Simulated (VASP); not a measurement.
# Bi (R-3m) in VASP: single point with LDA

Aim: the single point of Bi with LDA.

All numbers are computed with VASP 6.6.1; they aren't measurements. Logs are shortened: lines on timing, memory, paths and dates and some standing lists are left out, and cuts for length are marked.

## Step 1: The cell of the first run

The structure is trigonal, space group R-3m (No. 166). Conventional cell: a = 4.484 Å, b = 4.484 Å, c = 11.644 Å, α = 90.00°, β = 90.00°, γ = 120.00°. Within 4.0 Å of Bi (site symmetry 3m) lie 6 Bi at 3.04 to 3.45 Å.

## Step 2: Single point, LDA

Contents of INCAR:

```
SYSTEM = Bi
PREC = Accurate ; ENCUT = 500
EDIFF = 1E-6 ; ISMEAR = 1
SIGMA = 0.1 ; LREAL = .False.
LASPH = .True. ; NELM = 120
ALGO = Normal ; ISIF = 2
LWAVE = .False. ; LCHARG = .False.
GGA = CA ; NBANDS = 22
GGA_COMPAT = .False.
```

Contents of KPOINTS:

```
regular mesh
0
Gamma
  6 6 6
  0 0 0
```

Contents of POSCAR:

```
Bi
1.0
    2.2422420930      1.2945590760      3.8813615494
   -2.2422420930      1.2945590760      3.8813615494
    0.0000000000     -2.5891181519      3.8813615494
Bi
2
Direct
    0.2352632620      0.2352632620      0.2352632620
    0.7647367380      0.7647367380      0.7647367380
```

Potentials or basis: VASP PAW LDA potentials, release 64 (Bi_d).

On the command line:

```bash
$ cat potpaw_LDA.64/Bi_d/POTCAR > POTCAR
$ mpirun -np 1 vasp_std > vasp.out
```

OUTCAR:

```text
SYSTEM = Bi
   PREC = Accurate
   ENCUT = 500
   EDIFF = 1E-6
   ISMEAR = 1
   LREAL = .False.
   LASPH = .True.
   NELM = 120
   ISIF = 2
   GGA = CA

 ion  position               nearest neighbor table
   1  0.235  0.235  0.235-   2 3.04   2 3.04   2 3.04   2 3.45   2 3.45   2 3.45
   2  0.765  0.765  0.765-   1 3.04   1 3.04   1 3.04   1 3.45   1 3.45   1 3.45

  LATTYP: Found a trigonal (rhomboedric) cell.
 ALAT       =     4.6656725434
 COS(alpha) =     0.5380802960

  Lattice vectors:

 A1 = (   2.2422420930,   1.2945590760,   3.8813615494)
 A2 = (  -2.2422420930,   1.2945590760,   3.8813615494)
 A3 = (   0.0000000000,  -2.5891181519,   3.8813615494)

Analysis of symmetry for initial positions (statically):
=====================================================================
 Subroutine PRICEL returns:
 Original cell was already a primitive cell.

 Routine SETGRP: Setting up the symmetry group for a
 trigonal (rhombohedral) supercell.

 Subroutine GETGRP returns: Found 12 space group operations
 (whereof 12 operations were pure point group operations)
 out of a pool of 12 trial point group operations.

The static configuration has the point symmetry D_3d.

Analysis of symmetry for dynamics (positions and initial velocities):
=====================================================================
 Subroutine PRICEL returns:
 Original cell was already a primitive cell.

 Routine SETGRP: Setting up the symmetry group for a
 trigonal (rhombohedral) supercell.

 Subroutine GETGRP returns: Found 12 space group operations
 (whereof 12 operations were pure point group operations)
 out of a pool of 12 trial point group operations.

The dynamic configuration has the point symmetry D_3d.

 Subroutine INISYM returns: Found 12 space group operations
 (whereof 12 operations are pure point group operations),
 and found     1 'primitive' translations

----------------------------------------------------------------------------------------

                                     Primitive cell

  volume of cell :      67.5989

  direct lattice vectors                    reciprocal lattice vectors
     2.242242093  1.294559076  3.881361549     0.222991086  0.128743964  0.085880516
[... 75 lines left out ...]
   NGXF,Y,Z  is equivalent  to a cutoff of  25.65, 25.65, 25.65 a.u.
 SYSTEM =  Bi
   PREC   = accura    normal or accurate (medium, high low for compatibility)
   ISTART =      0    job   : 0-new  1-cont  2-samecut
   ICHARG =      2    charge: 1-file 2-atom 10-const
   ISPIN  =      1    spin polarized calculation?
   LNONCOLLINEAR =      F non collinear calculations
   LSORBIT =      F    spin-orbit coupling
   LASPH  =      T    aspherical Exc in radial PAW
   ENCUT  =  500.0 eV  36.75 Ry    6.06 a.u.   8.51  8.51  8.51*2*pi/ulx,y,z
   NELM   =    120;   NELMIN=  2; NELMDL= -5     # of ELM steps
   EDIFF  = 0.1E-05   stopping-criterion for ELM
   LREAL  =      F    real-space projection
   EDIFFG = 0.1E-04   stopping-criterion for IOM
   NSW    =      0    number of steps for IOM
   IBRION =     -1    ionic relax: 0-MD 1-quasi-New 2-CG
   NFREE  =      0    steps in history (QN), initial steepest desc. (CG)
   ISIF   =      2    stress and relaxation
   ISYM   =      2    0-nonsym 1-usesym 2-fastsym
   POTIM  = 0.5000    time-step for ionic-motion
   TEBEG  =    0.0;   TEEND  =   0.0 temperature during run
   PSTRESS=    0.0 pullay stress
   NELECT =      30.0000    total number of electrons
   NUPDOWN=      -1.0000    fix difference up-down
   EMIN   =  10.00;   EMAX   =-10.00  energy-range for DOS
   EFERMI =   0.00;   METHOD = LEGACY
   ISMEAR =     1;   SIGMA  =   0.10  broadening in eV -4-tet -1-fermi 0-gaus
   EFERMI_NEDOS =   21; number of points for ismear=-14 and -15
   IALGO  =     38    algorithm
   IMIX   =      4    mixing-type and parameters
     AMIX     =   0.40;   BMIX     =  1.00
     AMIX_MAG =   1.60;   BMIX_MAG =  1.00
  volume/ion in A,a.u.               =      33.80       228.09
  Fermi-wavevector in a.u.,A,eV,Ry     =   1.248730  2.359758 21.215939  1.559328
  Thomas-Fermi vector in A             =   2.382804
   LORBIT       =      0    0 simple, 1 ext, 2 COOP (PROOUT), +10 PAW based schemes
   GGA     = CA    functional components
   LHFCALC =     F    Hartree Fock is set to
   AEXX    =    0.0000 exact exchange contribution
   IVDW    =     0    specifies the selected vdW correction
   LEPSILON=     F    determine dielectric tensor
   LRPA    =     F    only Hartree local field effects (RPA)
 non-spin polarized calculation
 Methfessel and Paxton  Order N= 1 SIGMA  =   0.10
  energy-cutoff  :      500.00
  volume of cell :       67.60
 maximum number of plane-waves:      1745
 NGX is ok and might be reduce to    36

 number of electron      30.0000009 magnetization

 Free energy of the ion-electron system (eV)
  ---------------------------------------------------
  ext. energy  EPLUGINS =         0.00000000
  ---------------------------------------------------
  free energy    TOTEN  =        -9.14287690 eV

  energy without entropy =       -9.14234845  energy(sigma->0) =       -9.14270075

 E-fermi :   6.4763     XC(G=0):  -9.9872

 val. band max:        6.4710848165   @ k =  -0.3333   0.5000   0.3333
 cond. band min:       6.9785084712   @ k =   0.5000   0.0000   0.0000
 fundamental gap:      0.5074236547
 Fermi energy:         6.4763084213

 k-point     1 :       0.0000    0.0000    0.0000
  band No.  band energies     occupation
      1     -16.3898      2.00000
      2     -16.3898      2.00000
      3     -16.2180      2.00000
      4     -16.2180      2.00000
      5     -16.2032      2.00000
      6     -16.0083      2.00000
[... 589 lines left out ...]
     21      16.7993      0.00000
     22      17.0019      0.00000

 [... further k-points ...]
[... 5 lines left out ...]
  --------------------------------------------------------------------------------------
  -------------------------------------------------------------------------------------
  Total        0.0614538      0.0614538      0.0284727      0.0000000      0.0000000      0.0000000
  in kB        1.4565308      1.4565308      0.6748386      0.0000000      0.0000000      0.0000000
  external PRESSURE =       1.1959667 kB  Pullay stress =       0.0000000 kB

 VOLUME and BASIS-vectors are now :
 -----------------------------------------------------------------------------
  energy-cutoff  :      500.00
  volume of cell :       67.60
      direct lattice vectors                 reciprocal lattice vectors
     2.242242093  1.294559076  3.881361549     0.222991086  0.128743964  0.085880516
    -2.242242093  1.294559076  3.881361549    -0.222991086  0.128743964  0.085880516
     0.000000000 -2.589118152  3.881361549     0.000000000 -0.257487927  0.085880516

 POSITION                                       TOTAL-FORCE (eV/Angst)
 -----------------------------------------------------------------------------------
      0.00000      0.00000      2.73943         0.000000      0.000000      0.019973
      0.00000      0.00000      8.90466         0.000000     -0.000000     -0.019973
 -----------------------------------------------------------------------------------
    total drift:                               -0.000000     -0.000000      0.000000

  FREE ENERGIE OF THE ION-ELECTRON SYSTEM (eV)
  ---------------------------------------------------
  free  energy   TOTEN  =        -9.1428768962 eV

  energy  without entropy=       -9.1423484504  energy(sigma->0) =       -9.14270075
```

Wall time 33 s (1 thread of Intel Xeon 8481C, shared host); peak memory 0.18 GiB.

What came out:

| Item | Value |
| --- | --- |
| Free energy | -9.1429 eV |
| Pressure | 0.1 GPa |
| Largest force | 0.020 eV/Å |
| Band gap on the k mesh | zero (bands 15 and 16 overlap by 0.16 eV) |

Forces on the atoms (eV/Å):
```
Bi   0.000  0.000  0.020
Bi   0.000  0.000 -0.020
```

Levels at points of the mesh, in eV from the Fermi level:
```
           k point  band 13  band 14  band 15  band 16  band 17  band 18
(0.00, 0.00, 0.00)    -1.51    -1.20    -1.20     2.72     3.12     3.12
(0.50, 0.00, 0.00)    -1.22    -1.08    -0.20    -0.17     0.50     0.98
(0.50, 0.50, 0.00)    -4.87    -3.13    -2.98     2.44     5.18     5.60
(0.50, 0.50, 0.50)    -0.80    -0.51    -0.51     0.67     0.67     0.80
```

Caveat: spin-orbit coupling is left out, which moves the levels of the heavy elements.

The gap in the log of VASP goes by the Fermi energy; the results here count the filled bands.